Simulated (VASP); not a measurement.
Here is a VASP 6.6.1 calculation.

Contents of INCAR:

```
ALGO = Normal
DIPOL = 0.5 0.5 0.319
EDIFF = 1E-6
ENCUT = 520
GGA = PE
IDIPOL = 3
ISIF = 2
ISMEAR = -1
LASPH = T
LCHARG = F
LDIPOL = T
LREAL = F
LWAVE = F
NBANDS = 20
NELM = 80
PREC = Accurate
SIGMA = 0.02
```

KPOINTS

```
k-points
0
Gamma
  12 12 1
```

The input POSCAR:

```
CdF2
1.0
    3.5041806300      0.0000000000      0.0000000000
   -1.7520903150      3.0347094450      0.0000000000
    0.0000000000      0.0000000000     28.2548392816
Cd F
1 2
Direct
    0.0000000000      0.0000000000      0.3185295061
    0.3333333333      0.6666666667      0.3531646057
    0.6666666667      0.3333333333      0.2838944065
```

Potentials or basis: VASP PAW PBE potentials, release 64 (Cd, F).

Command:

```bash
$ cat potpaw_PBE.64/Cd/POTCAR potpaw_PBE.64/F/POTCAR > POTCAR
$ mpirun -np 1 vasp_std > vasp.out
```

Problem. Estimate the largest force.

Solution. 0.371 eV/Å.

Problem. What does it give for the band gap on the k mesh?

Solution. 3.91 eV.

Forces on the atoms (eV/Å):
```
Cd   0.000  0.000  0.000
F    0.000  0.000  0.371
F    0.000  0.000 -0.371
```

Time and hardware: a run of the PBE single point behind this (3 atoms in its input) took 83 s on one MPI rank of Intel Xeon 6975P-C (Granite Rapids). The host was shared with other jobs, which can slow a run.
